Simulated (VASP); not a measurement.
Wanted: the native input for a VASP 6.6.1 run.

- Task: single point
- Functional: PBEsol
- Potentials or basis: VASP PAW PBE potentials, release 64 (Th, Rh_pv, Ge_d)
- Cutoff: 520 eV
- k mesh: 6 × 6 × 4
- Occupations: gaussian, width 0.05 eV
- Spin: no spin polarisation
- Dipole correction: no
- Further INCAR settings: ALGO = Normal; EDIFF = 1e-06; NBANDS = 28

The structure of ThGeRh lies in POSCAR:

```
ThGeRh
1.0
    4.2088168566      0.0000000000      0.0000000000
   -2.1044084283      3.6449423176      0.0000000000
    0.0000000000      0.0000000000      4.5327147801
Th Rh Ge
1 1 1
Direct
    0.0000000000      0.0000000000      0.0000000000
    0.6666666667      0.3333333333      0.5000000000
    0.3333333333      0.6666666667      0.5000000000
```

The input as run:

INCAR

```
SYSTEM = ThGeRh
PREC = Accurate
ENCUT = 520
EDIFF = 1E-6
ISMEAR = 0
SIGMA = 0.05
LREAL = .FALSE.
LASPH = .TRUE.
NELM = 100
ALGO = Normal
ISIF = 2
LWAVE = .FALSE.
LCHARG = .FALSE.
GGA = PS
NBANDS = 28
```

KPOINTS

```
Automatic mesh
0
G
  6 6 4
  0 0 0
```

Potentials or basis: VASP PAW PBE potentials, release 64 (Th, Rh_pv, Ge_d).

Launch:

```bash
$ cat potpaw_PBE.64/Th/POTCAR potpaw_PBE.64/Rh_pv/POTCAR potpaw_PBE.64/Ge_d/POTCAR > POTCAR
$ mpirun -np 1 vasp_std > vasp.out
```

It gave:

```json
{
  "Pressure": "-9.2 GPa",
  "Band gap on the k mesh": "zero (an odd number of electrons rules out a gap without spin polarisation)"
}
```

Caveat: the stress differs along the axes, from -15 to -6 GPa; the PAW data sets were made with another functional, which shifts forces and pressure a little; spin-orbit coupling is left out, which moves the levels of the heavy elements.

It took 38 s on 1 thread of AMD EPYC 7R13 Processor (Zen 3) (shared host), peak memory 0.18 GiB.
